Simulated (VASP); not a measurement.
# Re2Ru (Pnnm) in VASP: settings compared

The runs below take Re2Ru through single point, with PBE, PBEsol.

All numbers are computed with VASP 6.6.1; they aren't measurements. Logs are shortened: lines on timing, memory, paths and dates and some standing lists are left out, and cuts for length are marked.

## (1) The cell of the first run

The structure is orthorhombic, space group Pnnm (No. 58). Conventional cell: a = 5.076 Å, b = 5.724 Å, c = 2.739 Å, α = 90.00°, β = 90.00°, γ = 90.00°. Ru (site symmetry 2/m) has 6 Re at 2.25 to 2.27 Å and 2 Ru at 2.74 Å within 3.0 Å. Within 3.0 Å of Re (site symmetry m) lie 3 Ru at 2.25 to 2.27 Å and 3 Re at 2.44 to 2.74 Å.

## (2) Single point, PBE

File INCAR:

```
PREC = Accurate ; ENCUT = 600
EDIFF = 1E-6 ; ISMEAR = -1
SIGMA = 0.0647 ; LREAL = False
LASPH = True ; NELM = 120
ALGO = Normal ; ISIF = 2
LWAVE = False ; LCHARG = False
GGA = PE ; NBANDS = 37
GGA_COMPAT = False
```

File KPOINTS:

```
Automatic mesh
0
Gamma
  4 3 7
```

File POSCAR:

```
Re2Ru
1.0
    5.0757290000      0.0000000000      0.0000000000
    0.0000000000      5.7236480000      0.0000000000
    0.0000000000      0.0000000000      2.7390360000
Ru Re
2 4
Direct
    0.0000000000      0.0000000000      0.0000000000
    0.5000000000      0.5000000000      0.5000000000
    0.1804500000      0.3588900000      0.0000000000
    0.8195500000      0.6411100000      0.0000000000
    0.6804500000      0.1411100000      0.5000000000
    0.3195500000      0.8588900000      0.5000000000
```

Potentials or basis: VASP PAW PBE potentials, release 64 (Ru_pv, Re).

Run with:

```console
$ cat potpaw_PBE.64/Ru_pv/POTCAR potpaw_PBE.64/Re/POTCAR > POTCAR
$ mpirun -np 1 vasp_std > vasp.out
```

OUTCAR:

```text
PREC = Accurate
   ENCUT = 600
   EDIFF = 1E-6
   ISMEAR = -1
   LREAL = False
   LASPH = True
   NELM = 120
   ISIF = 2
   GGA = PE

 ion  position               nearest neighbor table
   1  0.000  0.000  0.000-   3 2.25   4 2.25   5 2.27   6 2.27   5 2.27   6 2.27
   2  0.500  0.500  0.500-   5 2.25   6 2.25   3 2.27   4 2.27   3 2.27   4 2.27
   3  0.180  0.359  0.000-   1 2.25   2 2.27   2 2.27   4 2.44   5 3.14   5 3.14   5 3.14   5 3.14
                             6 3.25   6 3.25   6 3.25   6 3.25
   4  0.820  0.641  0.000-   1 2.25   2 2.27   2 2.27   3 2.44   6 3.14   6 3.14   6 3.14   6 3.14
                             5 3.25   5 3.25   5 3.25   5 3.25
   5  0.680  0.141  0.500-   2 2.25   1 2.27   1 2.27   6 2.44   3 3.14   3 3.14   3 3.14   3 3.14
                             4 3.25   4 3.25   4 3.25   4 3.25
   6  0.320  0.859  0.500-   2 2.25   1 2.27   1 2.27   5 2.44   4 3.14   4 3.14   4 3.14   4 3.14
                             3 3.25   3 3.25   3 3.25   3 3.25

  LATTYP: Found a simple orthorhombic cell.
 ALAT       =     2.7390360000
 B/A-ratio  =     1.8531078087
 C/A-ratio  =     2.0896578212

  Lattice vectors:

 A1 = (   0.0000000000,   0.0000000000,   2.7390360000)
 A2 = (   5.0757290000,   0.0000000000,   0.0000000000)
 A3 = (   0.0000000000,   5.7236480000,   0.0000000000)

Analysis of symmetry for initial positions (statically):
=====================================================================
 Subroutine PRICEL returns:
 Original cell was already a primitive cell.

 Routine SETGRP: Setting up the symmetry group for a
 simple orthorhombic supercell.

 Subroutine GETGRP returns: Found  8 space group operations
 (whereof  4 operations were pure point group operations)
 out of a pool of  8 trial point group operations.

The static configuration has the point symmetry C_2h.
 The point group associated with its full space group is D_2h.

Analysis of symmetry for dynamics (positions and initial velocities):
=====================================================================
 Subroutine PRICEL returns:
 Original cell was already a primitive cell.

 Routine SETGRP: Setting up the symmetry group for a
 simple orthorhombic supercell.

 Subroutine GETGRP returns: Found  8 space group operations
 (whereof  4 operations were pure point group operations)
 out of a pool of  8 trial point group operations.

The dynamic configuration has the point symmetry C_2h.
 The point group associated with its full space group is D_2h.

 Subroutine INISYM returns: Found  8 space group operations
 (whereof  4 operations are pure point group operations),
[... 107 lines left out ...]
   IBRION =     -1    ionic relax: 0-MD 1-quasi-New 2-CG
   NFREE  =      0    steps in history (QN), initial steepest desc. (CG)
   ISIF   =      2    stress and relaxation
   ISYM   =      2    0-nonsym 1-usesym 2-fastsym
   POTIM  = 0.5000    time-step for ionic-motion
   TEBEG  =    0.0;   TEEND  =   0.0 temperature during run
   PSTRESS=    0.0 pullay stress
   NELECT =      56.0000    total number of electrons
   NUPDOWN=      -1.0000    fix difference up-down
   EMIN   =  10.00;   EMAX   =-10.00  energy-range for DOS
   EFERMI =   0.00;   METHOD = LEGACY
   ISMEAR =    -1;   SIGMA  =   0.06  broadening in eV -4-tet -1-fermi 0-gaus
   EFERMI_NEDOS =   21; number of points for ismear=-14 and -15
   IALGO  =     38    algorithm
   IMIX   =      4    mixing-type and parameters
     AMIX     =   0.40;   BMIX     =  1.00
     AMIX_MAG =   1.60;   BMIX_MAG =  1.00
  volume/ion in A,a.u.               =      13.26        89.50
  Fermi-wavevector in a.u.,A,eV,Ry     =   1.456178  2.751777 28.850535  2.120454
  Thomas-Fermi vector in A             =   2.573126
   LORBIT       =      0    0 simple, 1 ext, 2 COOP (PROOUT), +10 PAW based schemes
   GGA     = PE    functional components
   LHFCALC =     F    Hartree Fock is set to
   AEXX    =    0.0000 exact exchange contribution
   IVDW    =     0    specifies the selected vdW correction
   LEPSILON=     F    determine dielectric tensor
   LRPA    =     F    only Hartree local field effects (RPA)
 non-spin polarized calculation
  energy-cutoff  :      600.00
  volume of cell :       79.57
 maximum number of plane-waves:      2685
 NGX is ok and might be reduce to    42

 number of electron      56.0000007 magnetization

 Free energy of the ion-electron system (eV)
  ---------------------------------------------------
  ext. energy  EPLUGINS =         0.00000000
  ---------------------------------------------------
  free energy    TOTEN  =       -53.45372722 eV

  energy without entropy =      -53.38217745  energy(sigma->0) =      -53.41795234

 E-fermi :  11.2901     XC(G=0): -14.1228

 val. band max:       11.2437116640   @ k =   0.2500   0.3333   0.2857
 cond. band min:      11.2913425484   @ k =   0.5000   0.3333   0.4286
 fundamental gap:      0.0476308844
 Fermi energy:        11.2900934027

 k-point     1 :       0.0000    0.0000    0.0000
  band No.  band energies     occupation
      1     -33.0424      2.00000
      2     -33.0062      2.00000
      3     -32.9004      2.00000
      4     -32.8512      2.00000
      5     -32.6256      2.00000
      6     -32.6002      2.00000
[... 949 lines left out ...]
     36      14.4754      0.00000
     37      15.2529      0.00000

------------------------ aborting loop because EDIFF is reached ----------------------------------------

  FORCE on cell =-STRESS in cart. coord.  units (eV):
  Direction    XX          YY          ZZ          XY          YZ          ZX
  --------------------------------------------------------------------------------------
  -------------------------------------------------------------------------------------
  Total       66.3403262     58.7340282     46.9228554      0.0000000      0.0000000      0.0000000
  in kB     1335.7312949   1182.5820577    944.7696450      0.0000000      0.0000000      0.0000000
  external PRESSURE =    1154.3609992 kB  Pullay stress =       0.0000000 kB

 VOLUME and BASIS-vectors are now :
 -----------------------------------------------------------------------------
  energy-cutoff  :      600.00
  volume of cell :       79.57
      direct lattice vectors                 reciprocal lattice vectors
     5.075729000  0.000000000  0.000000000     0.197016035  0.000000000  0.000000000
     0.000000000  5.723648000  0.000000000     0.000000000  0.174713749  0.000000000
     0.000000000  0.000000000  2.739036000     0.000000000  0.000000000  0.365091952

 POSITION                                       TOTAL-FORCE (eV/Angst)
 -----------------------------------------------------------------------------------
      0.00000      0.00000      0.00000         0.000000     -0.000000      0.000000
      2.53786      2.86182      1.36952         0.000000     -0.000000      0.000000
      0.91592      2.05416      0.00000        -4.487253      0.550548      0.000000
      4.15981      3.66949      0.00000         4.487253     -0.550548      0.000000
      3.45378      0.80766      1.36952        -4.487253     -0.550548      0.000000
      1.62195      4.91598      1.36952         4.487253      0.550548      0.000000
 -----------------------------------------------------------------------------------
    total drift:                                0.000000     -0.000000     -0.000000

  FREE ENERGIE OF THE ION-ELECTRON SYSTEM (eV)
  ---------------------------------------------------
  free  energy   TOTEN  =       -53.4537272247 eV

  energy  without entropy=      -53.3821774547  energy(sigma->0) =      -53.41795234
```

It took 1.9 min on 1 thread of Intel Xeon (Emerald Rapids), shared host; peak memory 0.25 GiB.

What came out:

```
Free energy            : -53.4537 eV
Pressure               : 115.4 GPa
Largest force          : 4.521 eV/Å
Band gap on the k mesh : zero (bands 28 and 29 overlap by 0.75 eV)
```

Forces in eV/Å, atoms in the order of the input:
```
Ru   0.000  0.000  0.000
Ru   0.000  0.000  0.000
Re  -4.487  0.551  0.000
Re   4.487 -0.551  0.000
Re  -4.487 -0.551  0.000
Re   4.487  0.551  0.000
```

Levels at points of the mesh, in eV from the Fermi level:
```
           k point  band 24  band 25  band 26  band 27  band 28  band 29  band 30  band 31  band 32  band 33
(0.00, 0.00, 0.00)    -2.37    -1.93    -1.42    -0.65    -0.45     0.05     0.13     0.22     0.79     1.23
(0.50, 0.00, 0.00)    -1.12    -0.92    -0.92     0.09     0.09     0.20     0.20     0.76     0.76     1.35
```

Caveat: the k points lie up to 0.37 Å⁻¹ apart, too coarse for converged energies and pressures of a metal; spin-orbit coupling is left out, which moves the levels of the heavy elements; forces of over 1 eV/Å act on the atoms, so gaps and moduli don't describe the material at rest.

## (3) Single point, PBE

File INCAR:

```
SYSTEM = Re2Ru
ALGO     = Normal         ! electronic algorithm
EDIFF    = 1E-6           ! SCF threshold, eV
ENCUT    = 600            ! plane-wave cutoff, eV
GGA      = PE             ! functional
GGA_COMPAT= .False.      
ISIF     = 2              ! what is computed and relaxed
ISMEAR   = -4             ! smearing method
LASPH    = .True.         ! aspherical terms in the spheres
LCHARG   = .False.        ! write CHGCAR
LREAL    = .False.        ! projectors in reciprocal space
LWAVE    = .False.        ! write WAVECAR
NBANDS   = 37             ! bands
NELM     = 120            ! most SCF steps
PREC     = Accurate       ! precision mode
SIGMA    = 0.1            ! smearing width, eV
```

File KPOINTS:

```
k-points
0
Gamma
  4 3 7
  0 0 0
```

POSCAR is that of step 2.

Potentials or basis: VASP PAW PBE potentials, release 64 (Ru_pv, Re).

Run with:

```console
$ cat potpaw_PBE.64/Ru_pv/POTCAR potpaw_PBE.64/Re/POTCAR > POTCAR
$ mpirun -np 1 vasp_std > vasp.out
```

It took 2.4 min on 1 thread of Intel Xeon (Emerald Rapids), shared host; peak memory 0.25 GiB.

It converged, with:

```
Free energy            : -53.3117 eV
Pressure               : 115.6 GPa
Largest force          : 4.638 eV/Å
Band gap on the k mesh : zero (bands 28 and 29 overlap by 0.77 eV)
```

Forces in eV/Å, atoms in the order of the input:
```
Ru   0.000  0.000  0.000
Ru   0.000  0.000  0.000
Re  -4.600  0.595  0.000
Re   4.600 -0.595  0.000
Re  -4.600 -0.595  0.000
Re   4.600  0.595  0.000
```

Stress tensor (GPa, compression positive):
```
134.15   0.00   0.00
  0.00 118.95   0.00
  0.00   0.00  93.65
```

Levels at points of the mesh, in eV from the Fermi level:
| k point | band 25 | band 26 | band 27 | band 28 | band 29 | band 30 | band 31 | band 32 |
| --- | --- | --- | --- | --- | --- | --- | --- | --- |
| (0.00, 0.00, 0.00) | -1.94 | -1.43 | -0.64 | -0.44 | 0.07 | 0.15 | 0.22 | 0.79 |
| (0.50, 0.00, 0.00) | -0.91 | -0.91 | 0.10 | 0.10 | 0.19 | 0.19 | 0.77 | 0.77 |

Caveat: the k points lie up to 0.37 Å⁻¹ apart, too coarse for converged energies and pressures of a metal; spin-orbit coupling is left out, which moves the levels of the heavy elements; forces of over 1 eV/Å act on the atoms, so gaps and moduli don't describe the material at rest; tetrahedron occupations give inexact forces and stress in metals.

## (4) Single point, PBEsol

File INCAR:

```
PREC = Accurate
ENCUT = 600
EDIFF = 1E-6
ISMEAR = -1
SIGMA = 0.0647
LREAL = F
LASPH = T
NELM = 120
ALGO = Normal
ISIF = 2
LWAVE = F
LCHARG = T
GGA = PS
LELF = T
LVHAR = T
NBANDS = 37
GGA_COMPAT = F
```

File KPOINTS:

```
Automatic mesh
0
Gamma
  4 3 7
```

POSCAR is that of step 3.

Run with:

```console
$ cat potpaw_PBE.64/Ru_pv/POTCAR potpaw_PBE.64/Re/POTCAR > POTCAR
$ mpirun -np 1 vasp_std > vasp.out
```

It took 2.4 min on 1 thread of Intel Xeon (Emerald Rapids), shared host; peak memory 0.25 GiB.

The run converged. Its results:

- Free energy: -59.8893 eV
- Pressure: 103.8 GPa
- Largest force: 4.395 eV/Å
- Band gap on the k mesh: zero (bands 28 and 29 overlap by 0.75 eV)

Forces on the atoms (eV/Å):
```
Ru   0.000  0.000  0.000
Ru   0.000  0.000  0.000
Re  -4.358  0.562  0.000
Re   4.358 -0.562  0.000
Re  -4.358 -0.562  0.000
Re   4.358  0.562  0.000
```

Stress tensor (GPa, compression positive):
```
121.53   0.00   0.00
  0.00 106.65   0.00
  0.00   0.00  83.37
```

Levels at points of the mesh, in eV from the Fermi level:
| k point | band 26 | band 27 | band 28 | band 29 | band 30 | band 31 |
| --- | --- | --- | --- | --- | --- | --- |
| (0.00, 0.00, 0.00) | -1.43 | -0.66 | -0.45 | 0.06 | 0.13 | 0.22 |
| (0.50, 0.00, 0.00) | -0.93 | 0.09 | 0.09 | 0.20 | 0.20 | 0.77 |

Caveat: the k points lie up to 0.37 Å⁻¹ apart, too coarse for converged energies and pressures of a metal; the PAW data sets were made with another functional, which shifts forces and pressure a little; spin-orbit coupling is left out, which moves the levels of the heavy elements.

## (5) The runs side by side

```csv
level,smearing,gap on the mesh (eV),pressure (GPa),largest force (eV/Å)
PBE,fermi-dirac 0.0647 eV,none,115.4,4.52
PBE,tetrahedron,none,115.6,4.64
PBEsol,fermi-dirac 0.0647 eV,none,103.8,4.39
```

Alike in all rows: task single point; potentials or basis VASP PAW PBE potentials, release 64 (Ru_pv, Re); no spin polarisation; cell as given; k mesh 4 × 3 × 7; cutoff (eV) 600.

Caveats: all runs use coarse meshes; spin-orbit coupling is left out, which moves the levels of the heavy elements; forces of over 1 eV/Å act on the atoms, so gaps and moduli don't describe the material at rest (at least some runs); tetrahedron occupations give inexact forces and stress in metals (at least some runs); the PAW data sets were made with another functional, which shifts forces and pressure a little (at least some runs).

Absolute energies hang on the potentials; compare differences alone.

The gap in the log of VASP goes by the Fermi energy; the results here count the filled bands.